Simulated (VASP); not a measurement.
# Cd4Se in VASP: a series of runs

The runs below take Cd4Se through single point, with PBE.

Everything below comes from runs of VASP 6.6.1. Logs are shortened: lines on timing, memory, paths and dates and some standing lists are left out, and cuts for length are marked.

**1. The cell of the first run**

The structure is hexagonal, space group P6/mmm (No. 191). The conventional cell has a = 5.395 Å, b = 5.395 Å, c = 8.752 Å, α = 90.00°, β = 90.00°, γ = 120.00°. Cd (site symmetry 6mm) has 1 Se at 2.90 Å and 1 Cd at 2.94 Å within 3.8 Å. Within 4.3 Å of Cd (site symmetry -6m2) lie 3 Se at 3.11 Å and 9 Cd at 3.11 to 4.26 Å. Se (site symmetry 6/mmm) has 8 Cd at 2.90 to 3.11 Å within 3.8 Å.

The cell was generated, and may not be a known phase.

**2. Single point, PBE**

INCAR

```
SYSTEM = Cd4Se
PREC = Accurate
ENCUT = 500
EDIFF = 1E-6
ISMEAR = 0
SIGMA = 0.2
LREAL = .FALSE.
LASPH = .TRUE.
NELM = 120
ALGO = Normal
ISIF = 2
LWAVE = .FALSE.
LCHARG = .FALSE.
GGA = PE
NBANDS = 35
GGA_COMPAT = .FALSE.
```

KPOINTS

```
Automatic mesh
0
G
  4 4 3
  0 0 0
```

POSCAR

```
Cd4Se
1.0
    5.3949324912      0.0000000034      0.0000000000
   -2.6974662485      4.6721485874      0.0000000000
    0.0000000000      0.0000000000      8.7515381138
Cd Se
4 1
Direct
    0.0000000000      0.0000000000      0.8319365014
    0.0000000000      0.0000000000      0.1680634986
    0.3333333333      0.6666666667      0.5000000000
    0.6666666667      0.3333333333      0.5000000000
    0.0000000000      0.0000000000      0.5000000000
```

Potentials or basis: VASP PAW PBE potentials, release 64 (Cd, Se).

Run with:

```
$ cat potpaw_PBE.64/Cd/POTCAR potpaw_PBE.64/Se/POTCAR > POTCAR
$ mpirun -np 1 vasp_std > vasp.out
```

OUTCAR:

```text
SYSTEM = Cd4Se
   PREC = Accurate
   ENCUT = 500
   EDIFF = 1E-6
   ISMEAR = 0
   LREAL = .FALSE.
   LASPH = .TRUE.
   NELM = 120
   ISIF = 2
   GGA = PE

 ion  position               nearest neighbor table
   1  0.000  0.000  0.832-   5 2.90   2 2.94
   2  0.000  0.000  0.168-   5 2.90   1 2.94
   3  0.333  0.667  0.500-   5 3.11   4 3.11   4 3.11   5 3.11   5 3.11   4 3.11
   4  0.667  0.333  0.500-   5 3.11   3 3.11   3 3.11   5 3.11   5 3.11   3 3.11
   5  0.000  0.000  0.500-   1 2.90   2 2.90   3 3.11   4 3.11   3 3.11   4 3.11   4 3.11   3 3.11

  LATTYP: Found a hexagonal cell.
 ALAT       =     5.3949324912
 C/A-ratio  =     1.6221775023

  Lattice vectors:

 A1 = (   5.3949324912,   0.0000000034,   0.0000000000)
 A2 = (  -2.6974662485,   4.6721485874,   0.0000000000)
 A3 = (   0.0000000000,   0.0000000000,   8.7515381138)

Analysis of symmetry for initial positions (statically):
=====================================================================
 Subroutine PRICEL returns:
 Original cell was already a primitive cell.

 Routine SETGRP: Setting up the symmetry group for a
 hexagonal supercell.

 Subroutine GETGRP returns: Found 24 space group operations
 (whereof 24 operations were pure point group operations)
 out of a pool of 24 trial point group operations.

The static configuration has the point symmetry D_6h.

Analysis of symmetry for dynamics (positions and initial velocities):
=====================================================================
 Subroutine PRICEL returns:
 Original cell was already a primitive cell.

 Routine SETGRP: Setting up the symmetry group for a
 hexagonal supercell.

 Subroutine GETGRP returns: Found 24 space group operations
 (whereof 24 operations were pure point group operations)
 out of a pool of 24 trial point group operations.

The dynamic configuration has the point symmetry D_6h.

 Subroutine INISYM returns: Found 24 space group operations
 (whereof 24 operations are pure point group operations),
 and found     1 'primitive' translations

----------------------------------------------------------------------------------------

                                     Primitive cell

  volume of cell :     220.5906

  direct lattice vectors                    reciprocal lattice vectors
     5.394932491  0.000000003  0.000000000     0.185359131  0.107017144  0.000000000
[... 76 lines left out ...]
   LREAL  =      F    real-space projection
   EDIFFG = 0.1E-04   stopping-criterion for IOM
   NSW    =      0    number of steps for IOM
   IBRION =     -1    ionic relax: 0-MD 1-quasi-New 2-CG
   NFREE  =      0    steps in history (QN), initial steepest desc. (CG)
   ISIF   =      2    stress and relaxation
   ISYM   =      2    0-nonsym 1-usesym 2-fastsym
   POTIM  = 0.5000    time-step for ionic-motion
   TEBEG  =    0.0;   TEEND  =   0.0 temperature during run
   PSTRESS=    0.0 pullay stress
   NELECT =      54.0000    total number of electrons
   NUPDOWN=      -1.0000    fix difference up-down
   EMIN   =  10.00;   EMAX   =-10.00  energy-range for DOS
   EFERMI =   0.00;   METHOD = LEGACY
   ISMEAR =     0;   SIGMA  =   0.20  broadening in eV -4-tet -1-fermi 0-gaus
   EFERMI_NEDOS =   21; number of points for ismear=-14 and -15
   IALGO  =     38    algorithm
   IMIX   =      4    mixing-type and parameters
     AMIX     =   0.40;   BMIX     =  1.00
     AMIX_MAG =   1.60;   BMIX_MAG =  1.00
  volume/ion in A,a.u.               =      44.12       297.72
  Fermi-wavevector in a.u.,A,eV,Ry     =   1.024103  1.935274 14.269619  1.048787
  Thomas-Fermi vector in A             =   2.157872
   LORBIT       =      0    0 simple, 1 ext, 2 COOP (PROOUT), +10 PAW based schemes
   GGA     = PE    functional components
   LHFCALC =     F    Hartree Fock is set to
   AEXX    =    0.0000 exact exchange contribution
   IVDW    =     0    specifies the selected vdW correction
   LEPSILON=     F    determine dielectric tensor
   LRPA    =     F    only Hartree local field effects (RPA)
 non-spin polarized calculation
 Gauss-broadening in eV      SIGMA  =   0.20
  energy-cutoff  :      500.00
  volume of cell :      220.59
 maximum number of plane-waves:      5616
 NGX is ok and might be reduce to    40

 number of electron      54.0000002 magnetization

 Free energy of the ion-electron system (eV)
  ---------------------------------------------------
  ext. energy  EPLUGINS =         0.00000000
  ---------------------------------------------------
  free energy    TOTEN  =        -4.62355229 eV

  energy without entropy =       -4.49641321  energy(sigma->0) =       -4.55998275

 E-fermi :  -0.0393     XC(G=0):  -7.1177

 val. band max:       -0.0427207171   @ k =   0.2500   0.2500   0.0000
 cond. band min:      -0.0373351471   @ k =   0.2500   0.2500   0.3333
 fundamental gap:      0.0053855700
 Fermi energy:        -0.0393218298

 k-point     1 :       0.0000    0.0000    0.0000
  band No.  band energies     occupation
      1     -13.3161      2.00000
      2      -8.8907      2.00000
      3      -8.8201      2.00000
      4      -8.8201      2.00000
      5      -8.7922      2.00000
      6      -8.7922      2.00000
[... 293 lines left out ...]
     34       4.0380      0.00000
     35       4.6062      0.00000

------------------------ aborting loop because EDIFF is reached ----------------------------------------

  FORCE on cell =-STRESS in cart. coord.  units (eV):
  Direction    XX          YY          ZZ          XY          YZ          ZX
  --------------------------------------------------------------------------------------
  -------------------------------------------------------------------------------------
  Total       -0.0698887     -0.0698887      0.0784814     -0.0000000     -0.0000000      0.0000000
  in kB       -0.5076101     -0.5076101      0.5700205     -0.0000000     -0.0000000      0.0000000
  external PRESSURE =      -0.1483999 kB  Pullay stress =       0.0000000 kB

 VOLUME and BASIS-vectors are now :
 -----------------------------------------------------------------------------
  energy-cutoff  :      500.00
  volume of cell :      220.59
      direct lattice vectors                 reciprocal lattice vectors
     5.394932491  0.000000003  0.000000000     0.185359131  0.107017144  0.000000000
    -2.697466249  4.672148587  0.000000000    -0.000000000  0.214034289  0.000000000
     0.000000000  0.000000000  8.751538114     0.000000000  0.000000000  0.114265628

 POSITION                                       TOTAL-FORCE (eV/Angst)
 -----------------------------------------------------------------------------------
      0.00000      0.00000      7.28072         0.000000     -0.000000      0.026141
      0.00000      0.00000      1.47081        -0.000000      0.000000     -0.026141
     -0.00000      3.11477      4.37577        -0.000000     -0.000000      0.000000
      2.69747      1.55738      4.37577         0.000000      0.000000      0.000000
      0.00000      0.00000      4.37577        -0.000000     -0.000000      0.000000
 -----------------------------------------------------------------------------------
    total drift:                                0.000000      0.000000      0.000000

  FREE ENERGIE OF THE ION-ELECTRON SYSTEM (eV)
  ---------------------------------------------------
  free  energy   TOTEN  =        -4.6235522878 eV

  energy  without entropy=       -4.4964132126  energy(sigma->0) =       -4.55998275
```

OSZICAR:

```text
N       E                     dE             d eps       ncg     rms          rms(c)
DAV:   1     0.352718558613E+03    0.35272E+03   -0.24767E+04   560   0.130E+03
DAV:   2     0.135554077199E+02   -0.33916E+03   -0.33073E+03   584   0.338E+02
DAV:   3    -0.495287183373E+01   -0.18508E+02   -0.18226E+02   630   0.756E+01
DAV:   4    -0.524507688860E+01   -0.29221E+00   -0.29028E+00   604   0.743E+00
DAV:   5    -0.524793776434E+01   -0.28609E-02   -0.28603E-02   617   0.672E-01    0.554E+00
DAV:   6    -0.462388936094E+01    0.62405E+00   -0.13690E+00   648   0.588E+00    0.359E+00
DAV:   7    -0.463120379610E+01   -0.73144E-02   -0.37255E-01   611   0.306E+00    0.182E+00
DAV:   8    -0.462512795041E+01    0.60758E-02   -0.44846E-02   606   0.119E+00    0.309E-01
DAV:   9    -0.462319604603E+01    0.19319E-02   -0.10759E-02   601   0.470E-01    0.112E-01
DAV:  10    -0.462345078886E+01   -0.25474E-03   -0.96880E-04   612   0.150E-01    0.662E-02
DAV:  11    -0.462355122350E+01   -0.10043E-03   -0.16174E-04   596   0.695E-02    0.130E-02
DAV:  12    -0.462355008063E+01    0.11429E-05   -0.13736E-05   618   0.257E-02    0.626E-03
DAV:  13    -0.462355207078E+01   -0.19902E-05   -0.60916E-06   550   0.877E-03    0.205E-03
DAV:  14    -0.462355228782E+01   -0.21704E-06   -0.86807E-07   398   0.436E-03
   1 F= -.46235523E+01 E0= -.45599828E+01  d E =-.127139E+00
```

It took 59 s on 1 thread of Intel Xeon 8481C, shared host; peak memory 0.31 GiB.

What came out:

```
Free energy            : -4.6236 eV
Pressure               : 0.0 GPa
Largest force          : 0.026 eV/Å
Band gap on the k mesh : zero (bands 27 and 28 overlap by 0.67 eV)
```

Forces in eV/Å, atoms in the order of the input:
```
Cd   0.000  0.000  0.026
Cd   0.000  0.000 -0.026
Cd   0.000  0.000  0.000
Cd   0.000  0.000  0.000
Se   0.000  0.000  0.000
```

Levels at points of the mesh, in eV from the Fermi level:
```csv
k point,band 24,band 25,band 26,band 27,band 28,band 29,band 30,band 31
"(0.00, 0.00, 0.00)",-3.21,-2.59,-2.59,0.57,1.34,1.39,1.39,2.48
"(0.50, 0.00, 0.00)",-3.46,-3.21,-1.95,0.45,0.59,1.18,1.32,2.57
```

Caveat: semilocal functionals underestimate gaps, and a narrow one can read as zero.

**3. Single point, PBE**

This run uses another cell than the first one, of 27.70 Å³/atom.

INCAR

```
ALGO = Normal
EDIFF = 1E-6
ENCUT = 500
GGA = PE
GGA_COMPAT = F
ISIF = 2
ISMEAR = 0
LASPH = T
LCHARG = F
LREAL = F
LWAVE = F
NBANDS = 35
NELM = 120
PREC = Accurate
SIGMA = 0.2
```

KPOINTS

```
k-points
0
Gamma
  4 4 2
```

POSCAR

```
Cd4Se
1.0
    4.9118986546      0.0000000000      0.0000000000
   -2.4559493273      4.2538290157      0.0000000000
    0.0000000000      0.0000000000      6.6274427796
Cd Se
4 1
Direct
    0.3333333333      0.6666666667      0.2315936723
    0.3333333333      0.6666666667      0.7684063277
    0.6666666667      0.3333333333      0.7684063277
    0.6666666667      0.3333333333      0.2315936723
    0.0000000000      0.0000000000      0.5000000000
```

Potentials or basis: VASP PAW PBE potentials, release 64 (Cd, Se).

Run with:

```
$ cat potpaw_PBE.64/Cd/POTCAR potpaw_PBE.64/Se/POTCAR > POTCAR
$ mpirun -np 1 vasp_std > vasp.out
```

Run time: 44 s. Hardware: 1 thread of Intel Xeon 8481C, shared host; peak memory 0.24 GiB.

Results (log left out):

* Free energy: -6.0874 eV
* Pressure: 0.5 GPa
* Largest force: 0.043 eV/Å
* Band gap on the k mesh: zero (bands 27 and 28 overlap by 2.85 eV)

Forces in eV/Å, atoms in the order of the input:
```
Cd   0.000  0.000 -0.043
Cd   0.000  0.000  0.043
Cd   0.000  0.000  0.043
Cd   0.000  0.000 -0.043
Se   0.000  0.000  0.000
```

Stress tensor (GPa, compression positive):
```
 0.75  0.00  0.00
 0.00  0.75  0.00
 0.00  0.00 -0.09
```

Levels at points of the mesh, in eV from the Fermi level:
| k point | band 25 | band 26 | band 27 | band 28 | band 29 | band 30 |
| --- | --- | --- | --- | --- | --- | --- |
| (0.00, 0.00, 0.00) | -1.78 | -0.62 | 0.44 | 1.76 | 1.76 | 2.13 |
| (0.50, 0.00, 0.00) | -2.59 | -1.75 | -1.74 | 1.31 | 1.63 | 2.32 |
| (0.00, 0.00, 0.50) | -1.76 | -1.31 | 2.66 | 2.74 | 2.74 | 2.74 |
| (0.50, 0.00, 0.50) | -2.41 | -1.65 | -0.53 | 0.97 | 0.99 | 3.48 |

Caveat: the k points lie up to 0.47 Å⁻¹ apart, too coarse for converged energies and pressures of a metal.

**4. Single point, PBE**

INCAR

```
SYSTEM = Cd4Se
PREC = Accurate
ENCUT = 500
EDIFF = 1E-6
ISMEAR = 0
SIGMA = 0.2
LREAL = .FALSE.
LASPH = .TRUE.
NELM = 120
ALGO = Normal
ISIF = 2
LWAVE = .FALSE.
LCHARG = .FALSE.
GGA = PE
NBANDS = 35
GGA_COMPAT = .FALSE.
```

KPOINTS

```
Automatic mesh
0
G
  4 4 3
  0 0 0
```

POSCAR

```
Cd4Se
1.0
    5.3949320692      0.0000000034      0.0000000000
   -2.6974660375      4.6721482220      0.0000000000
    0.0000000000      0.0000000000      8.7515391535
Cd Se
4 1
Direct
    0.0000000000      0.0000000000      0.8319365076
    0.0000000000      0.0000000000      0.1680634924
    0.3333333333      0.6666666667      0.5000000000
    0.6666666667      0.3333333333      0.5000000000
    0.0000000000      0.0000000000      0.5000000000
```

Run with:

```
$ cat potpaw_PBE.64/Cd/POTCAR potpaw_PBE.64/Se/POTCAR > POTCAR
$ mpirun -np 1 vasp_std > vasp.out
```

Wall time 53 s (1 thread of Intel Xeon 8481C, shared host); peak memory 0.31 GiB.

It converged, with:

```yaml
Free_energy: -4.6236 eV
Pressure: 0.0 GPa
Largest_force: 0.026 eV/Å
Band_gap_on_the_k_mesh: zero (bands 27 and 28 overlap by 0.67 eV)
```

Forces on the atoms (eV/Å):
```
Cd   0.000  0.000  0.026
Cd   0.000  0.000 -0.026
Cd   0.000  0.000  0.000
Cd   0.000  0.000  0.000
Se   0.000  0.000  0.000
```

Stress tensor (GPa, compression positive):
```
-0.05  0.00  0.00
 0.00 -0.05  0.00
 0.00  0.00  0.06
```

Levels at points of the mesh, in eV from the Fermi level:
```
           k point  band 25  band 26  band 27  band 28  band 29  band 30
(0.00, 0.00, 0.00)    -2.59    -2.59     0.57     1.34     1.39     1.39
(0.50, 0.00, 0.00)    -3.21    -1.95     0.45     0.59     1.18     1.32
```

Caveat: semilocal functionals underestimate gaps, and a narrow one can read as zero.

**5. Single point, PBE**

This run uses another cell than the first one, of 31.91 Å³/atom.

INCAR

```
SYSTEM = Cd4Se
  PREC = Accurate
  ENCUT = 500
  EDIFF = 1E-6
  ISMEAR = 0
  SIGMA = 0.2
  LREAL = .False.
  LASPH = .True.
  NELM = 120
  ALGO = Normal
  ISIF = 2
  LWAVE = .False.
  LCHARG = .False.
  GGA = PE
  NBANDS = 35
  GGA_COMPAT = .False.
```

KPOINTS

```
Automatic mesh
0
Gamma
  4 4 2
  0 0 0
```

POSCAR

```
Cd4Se
1.0
    5.9464333702      0.0000000037      0.0000000000
   -2.9732166882      5.1497623586      0.0000000000
    0.0000000000      0.0000000000      5.2100771149
Cd Se
4 1
Direct
    0.4980607908      0.0000000000      0.0000000000
    0.0000000000      0.4980607908      0.0000000000
    0.5019392092      0.5019392092      0.0000000000
    0.0000000000      0.0000000000      0.0000000000
    0.0000000000      0.0000000000      0.5000000000
```

Run with:

```
$ cat potpaw_PBE.64/Cd/POTCAR potpaw_PBE.64/Se/POTCAR > POTCAR
$ mpirun -np 1 vasp_std > vasp.out
```

Wall time 36 s (1 thread of Intel Xeon (Emerald Rapids), shared host); peak memory 0.29 GiB.

It converged, with:

- Free energy: -6.2714 eV
- Pressure: 0.4 GPa
- Largest force: 0.026 eV/Å
- Band gap on the k mesh: zero (bands 27 and 28 overlap by 0.95 eV)

Forces in eV/Å, atoms in the order of the input:
```
Cd   0.026  0.000  0.000
Cd  -0.013  0.023  0.000
Cd  -0.013 -0.023  0.000
Cd   0.000  0.000  0.000
Se   0.000  0.000  0.000
```

Stress tensor (GPa, compression positive):
```
0.16 0.00 0.00
0.00 0.16 0.00
0.00 0.00 0.75
```

Levels at points of the mesh, in eV from the Fermi level:
| k point | band 25 | band 26 | band 27 | band 28 | band 29 | band 30 |
| --- | --- | --- | --- | --- | --- | --- |
| (0.00, 0.00, 0.00) | -2.50 | -0.79 | 0.32 | 0.32 | 0.71 | 0.88 |
| (0.50, 0.00, 0.00) | -2.88 | -1.54 | -1.07 | 0.02 | 2.08 | 3.74 |
| (0.00, 0.00, 0.50) | -1.36 | -0.81 | -0.81 | -0.63 | -0.28 | 0.68 |
| (0.50, 0.00, 0.50) | -2.05 | -1.72 | -1.51 | 1.59 | 1.61 | 2.25 |

Caveat: the k points lie up to 0.60 Å⁻¹ apart, too coarse for converged energies and pressures of a metal.

**6. Summary**

```csv
cell,k mesh,gap on the mesh (eV),pressure (GPa),largest force (eV/Å)
"a = 5.395, b = 5.395, c = 8.752 Å, angles 90.0, 90.0, 120.0°, 5 atoms, atomic positions A",4 × 4 × 3,none,0.0,0.03
"a = 4.912, b = 4.912, c = 6.627 Å, angles 90.0, 90.0, 120.0°, 5 atoms, atomic positions B",4 × 4 × 2,none,0.5,0.04
"a = 5.946, b = 5.946, c = 5.210 Å, angles 90.0, 90.0, 120.0°, 5 atoms, atomic positions C",4 × 4 × 2,none,0.4,0.03
```

Alike in all rows: task single point; level PBE; potentials or basis VASP PAW PBE potentials, release 64 (Cd, Se); no spin polarisation; cutoff (eV) 500; smearing gaussian 0.2 eV.

Caveats: some runs use coarse meshes; semilocal functionals underestimate gaps, and a narrow one can read as zero (at least some runs).

Total energies depend on the potentials used, so only differences within one code and one set of settings carry meaning.

The gap in the log of VASP goes by the Fermi energy; the results here count the filled bands.